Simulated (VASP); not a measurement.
# ScF (Cmmm) in VASP: relaxation of cell and atoms with PBE

Aim: the relaxation of cell and atoms of ScF with PBE.

Program: VASP 6.6.1. These are calculated values, not measurements. Logs are shortened: lines on timing, memory, paths and dates and some standing lists are left out, and cuts for length are marked.

## 1. The cell of the first run

It takes space group Cmmm (No. 65, orthorhombic). The conventional cell has a = 4.171 Å, b = 4.356 Å, c = 3.906 Å, α = 90.00°, β = 90.00°, γ = 90.00°. Within 2.8 Å of Sc (site symmetry mmm) lie 4 F at 2.09 to 2.18 Å. F (site symmetry mmm) has 4 Sc at 2.09 to 2.18 Å within 2.8 Å.

The cell was generated, and may not be a known phase.

## 2. Relaxation of cell and atoms, PBE

INCAR reads:

```
SYSTEM = ScF
ALGO = Normal ; EDIFF = 1E-7
EDIFFG = -0.08 ; ENCUT = 600
GGA = PE ; GGA_COMPAT = .FALSE.
IBRION = 2 ; ISIF = 3
ISMEAR = 0 ; LASPH = .TRUE.
LCHARG = .FALSE. ; LREAL = .FALSE.
LWAVE = .FALSE. ; NELM = 120
NELMIN = 4 ; NSW = 36
PREC = Accurate ; SIGMA = 0.2
```

KPOINTS reads:

```
k-points
0
G
  6 6 5
  0 0 0
```

POSCAR reads:

```
ScF
1.0
    2.0856052000     -2.1779206800      0.0000000000
    2.0856052000      2.1779206800      0.0000000000
    0.0000000000      0.0000000000      3.9063067400
Sc F
1 1
Direct
    0.5000000000      0.5000000000      0.5000000000
    0.0000000000      0.0000000000      0.5000000000
```

Potentials or basis: VASP PAW PBE potentials, release 64 (Sc_sv, F).

Command:

```console
$ cat potpaw_PBE.64/Sc_sv/POTCAR potpaw_PBE.64/F/POTCAR > POTCAR
$ mpirun -np 1 vasp_std > vasp.out
```

OUTCAR:

```text
SYSTEM = ScF
   EDIFF = 1E-7
   EDIFFG = -0.08
   ENCUT = 600
   GGA = PE
   IBRION = 2
   ISIF = 3
   ISMEAR = 0
   LASPH = .TRUE.
   LREAL = .FALSE.
   NELM = 120
   NELMIN = 4
   NSW = 36
   PREC = Accurate

 ion  position               nearest neighbor table
   1  0.500  0.500  0.500-   2 2.09   2 2.09   2 2.18   2 2.18
   2  0.000  0.000  0.500-   1 2.09   1 2.09   1 2.18   1 2.18

  LATTYP: Found a base centered orthorhombic cell.
 ALAT       =     4.1712104000
 B/A-ratio  =     1.0442631616
 C/A-ratio  =     0.9364923764

  Lattice vectors:

 A1 = (   2.0856052000,  -2.1779206800,   0.0000000000)
 A2 = (   2.0856052000,   2.1779206800,   0.0000000000)
 A3 = (   0.0000000000,   0.0000000000,   3.9063067400)

Analysis of symmetry for initial positions (statically):
=====================================================================
 Subroutine PRICEL returns:
 Original cell was already a primitive cell.

 Routine SETGRP: Setting up the symmetry group for a
 base centered orthorhombic supercell.

 Subroutine GETGRP returns: Found  8 space group operations
 (whereof  8 operations were pure point group operations)
 out of a pool of  8 trial point group operations.

The static configuration has the point symmetry D_2h.

Analysis of symmetry for dynamics (positions and initial velocities):
=====================================================================
 Subroutine PRICEL returns:
 Original cell was already a primitive cell.

 Routine SETGRP: Setting up the symmetry group for a
 base centered orthorhombic supercell.

 Subroutine GETGRP returns: Found  8 space group operations
 (whereof  8 operations were pure point group operations)
 out of a pool of  8 trial point group operations.

The dynamic configuration has the point symmetry D_2h.

 Subroutine INISYM returns: Found  8 space group operations
 (whereof  8 operations are pure point group operations),
 and found     1 'primitive' translations

----------------------------------------------------------------------------------------

                                     Primitive cell

  volume of cell :      35.4871

  direct lattice vectors                    reciprocal lattice vectors
     2.085605200 -2.177920680  0.000000000     0.239738566 -0.229576772  0.000000000
     2.085605200  2.177920680  0.000000000     0.239738566  0.229576772  0.000000000
     0.000000000  0.000000000  3.906306740     0.000000000  0.000000000  0.255996282
[... 83 lines left out ...]
   NELM   =    120;   NELMIN=  4; NELMDL= -5     # of ELM steps
   EDIFF  = 0.1E-06   stopping-criterion for ELM
   LREAL  =      F    real-space projection
   EDIFFG = -.8E-01   stopping-criterion for IOM
   NSW    =     36    number of steps for IOM
   IBRION =      2    ionic relax: 0-MD 1-quasi-New 2-CG
   NFREE  =      1    steps in history (QN), initial steepest desc. (CG)
   ISIF   =      3    stress and relaxation
   ISYM   =      2    0-nonsym 1-usesym 2-fastsym
   POTIM  = 0.5000    time-step for ionic-motion
   TEBEG  =    0.0;   TEEND  =   0.0 temperature during run
   PSTRESS=    0.0 pullay stress
   NELECT =      18.0000    total number of electrons
   NUPDOWN=      -1.0000    fix difference up-down
   EMIN   =  10.00;   EMAX   =-10.00  energy-range for DOS
   EFERMI =   0.00;   METHOD = LEGACY
   ISMEAR =     0;   SIGMA  =   0.20  broadening in eV -4-tet -1-fermi 0-gaus
   EFERMI_NEDOS =   21; number of points for ismear=-14 and -15
   IALGO  =     38    algorithm
   IMIX   =      4    mixing-type and parameters
     AMIX     =   0.40;   BMIX     =  1.00
     AMIX_MAG =   1.60;   BMIX_MAG =  1.00
  volume/ion in A,a.u.               =      17.74       119.74
  Fermi-wavevector in a.u.,A,eV,Ry     =   1.305596  2.467219 23.192234  1.704581
  Thomas-Fermi vector in A             =   2.436455
   LORBIT       =      0    0 simple, 1 ext, 2 COOP (PROOUT), +10 PAW based schemes
   GGA     = PE    functional components
   LHFCALC =     F    Hartree Fock is set to
   AEXX    =    0.0000 exact exchange contribution
   IVDW    =     0    specifies the selected vdW correction
   LEPSILON=     F    determine dielectric tensor
   LRPA    =     F    only Hartree local field effects (RPA)
 conjugate gradient relaxation of ions
 non-spin polarized calculation
 Gauss-broadening in eV      SIGMA  =   0.20
  energy-cutoff  :      600.00
  volume of cell :       35.49
 maximum number of plane-waves:      1204
   NGX = 13   NGY = 13   NGZ = 15

--------------------------------------- Ionic step        1  -------------------------------------------

 number of electron      18.0000002 magnetization

 Free energy of the ion-electron system (eV)
  ---------------------------------------------------
  ext. energy  EPLUGINS =         0.00000000
  ---------------------------------------------------
  free energy    TOTEN  =       -11.82364254 eV

  energy without entropy =      -11.77765793  energy(sigma->0) =      -11.80065024

------------------------ aborting loop because EDIFF is reached ----------------------------------------

  FORCE on cell =-STRESS in cart. coord.  units (eV):
  Direction    XX          YY          ZZ          XY          YZ          ZX
  --------------------------------------------------------------------------------------
  -------------------------------------------------------------------------------------
  Total        3.7608361      2.1282118     -1.6406393     -0.0000000      0.0000000      0.0000000
  in kB      169.7948407     96.0848538    -74.0718521     -0.0000000      0.0000000      0.0000000
  external PRESSURE =      63.9359475 kB  Pullay stress =       0.0000000 kB
[... 866 lines left out ...]
      2     -24.6240      2.00000
      3     -24.3663      2.00000
      4     -24.0008      2.00000
      5     -21.8705      2.00000
      6      -4.1444      2.00000
      7      -3.9612      2.00000
      8      -2.9289      2.00000
      9       4.8907      0.43808
     10       5.2634      0.00065
     11       5.8906      0.00000
     12       7.0630      0.00000
     13       7.4326      0.00000

 [... further k-points ...]

[... ionic steps 4 to 8 ...]

--------------------------------------- Ionic step        9  -------------------------------------------

 number of electron      17.9999995 magnetization

------------------------ aborting loop because EDIFF is reached ----------------------------------------
[... 67 lines left out ...]
--------------------------------------- Ionic step       11  -------------------------------------------

 number of electron      17.9999995 magnetization

 Free energy of the ion-electron system (eV)
  ---------------------------------------------------
  ext. energy  EPLUGINS =         0.00000000
  ---------------------------------------------------
  free energy    TOTEN  =       -12.15861264 eV

  energy without entropy =      -12.12576595  energy(sigma->0) =      -12.14218929

 E-fermi :   4.9033     XC(G=0):  -9.9863

 val. band max:        4.8347081389   @ k =   0.5000   0.1667   0.4000
 cond. band min:       5.0015976706   @ k =   0.3333   0.1667   0.4000
 fundamental gap:      0.1668895317
 Fermi energy:         4.9033038581
[... 413 lines left out ...]
  FREE ENERGIE OF THE ION-ELECTRON SYSTEM (eV)
  ---------------------------------------------------
  free  energy   TOTEN  =       -12.1586126372 eV

  energy  without entropy=      -12.1257659485  energy(sigma->0) =      -12.14218929

 reached required accuracy - stopping structural energy minimisation
```

OSZICAR:

```text
N       E                     dE             d eps       ncg     rms          rms(c)
DAV:   1     0.275000062053E+03    0.27500E+03   -0.10532E+04  1014   0.165E+03
[... 111 lines left out ...]
DAV:   1    -0.121631561811E+02   -0.51845E-02   -0.34102E-01  1189   0.109E+01    0.480E-01
DAV:   2    -0.121603126328E+02    0.28435E-02   -0.12811E-02  1468   0.162E+00    0.271E-01
DAV:   3    -0.121586319001E+02    0.16807E-02   -0.29752E-03  1679   0.847E-01    0.409E-02
DAV:   4    -0.121586157371E+02    0.16163E-04   -0.15225E-04  1470   0.172E-01    0.157E-02
DAV:   5    -0.121586125436E+02    0.31935E-05   -0.90873E-06  1386   0.378E-02    0.551E-03
DAV:   6    -0.121586126041E+02   -0.60463E-07   -0.15795E-06  1562   0.180E-02    0.222E-03
DAV:   7    -0.121586126372E+02   -0.33081E-07   -0.14453E-07   664   0.557E-03
  11 F= -.12158613E+02 E0= -.12142189E+02  d E =-.640871E-03
```

Wall time 70 s (1 thread of Intel Xeon 8481C, shared host); peak memory 0.17 GiB.

Results:

```yaml
Free_energy: -12.1586 eV
Relaxed_volume: 16.09 Å³/atom
Relaxed_cell: a = 3.165 Å, b = 3.165 Å, c = 3.213 Å, α = 90.00°, β = 90.00°, γ = 89.92°
Space_group_after_relaxing_to_0.1_Å: P4/mmm (No. 123)
Energy_gained_by_relaxing: 167.5 meV/atom
Ionic_steps: 11
Pressure_after_relaxing: 0.1 GPa
Band_gap_on_the_k_mesh: zero (bands 9 and 10 overlap by 1.67 eV)
```

Step by step:
```
step  energy change (eV)  largest force (eV/Å)  pressure (GPa)  volume (Å³)
   1              0.0000                0.0000            6.39        35.49
   2             -0.1661                0.0000           -5.42        39.08
   3             -0.1767                0.0000           -3.45        38.23
   4             -0.2386                0.0000           -2.77        36.56
   5             -0.3286                0.0000            1.30        31.58
   6             -0.3300                0.0000           -0.28        32.80
   7             -0.3325                0.0000            0.29        32.29
   8             -0.3326                0.0000            0.45        32.18
   9             -0.3342                0.0000           -0.25        32.27
  10             -0.3343                0.0000           -0.11        32.25
  11             -0.3350                0.0000            0.15        32.19
```

Final structure:
```yaml
crystal:
  lattice:
    - [2.23991, -2.23662, 0.00000]
    - [2.23991, 2.23662, 0.00000]
    - [0.00000, 0.00000, 3.21261]
  atoms:
    - { symbol: Sc, position: [0.50000, 0.50000, 0.50000] }
    - { symbol: F, position: [0.00000, 0.00000, 0.50000] }
```

Caveat: a cell axis changed by over 15 % at a fixed basis, so the end point is rough.

The gap in the log of VASP goes by the Fermi energy; the results here count the filled bands.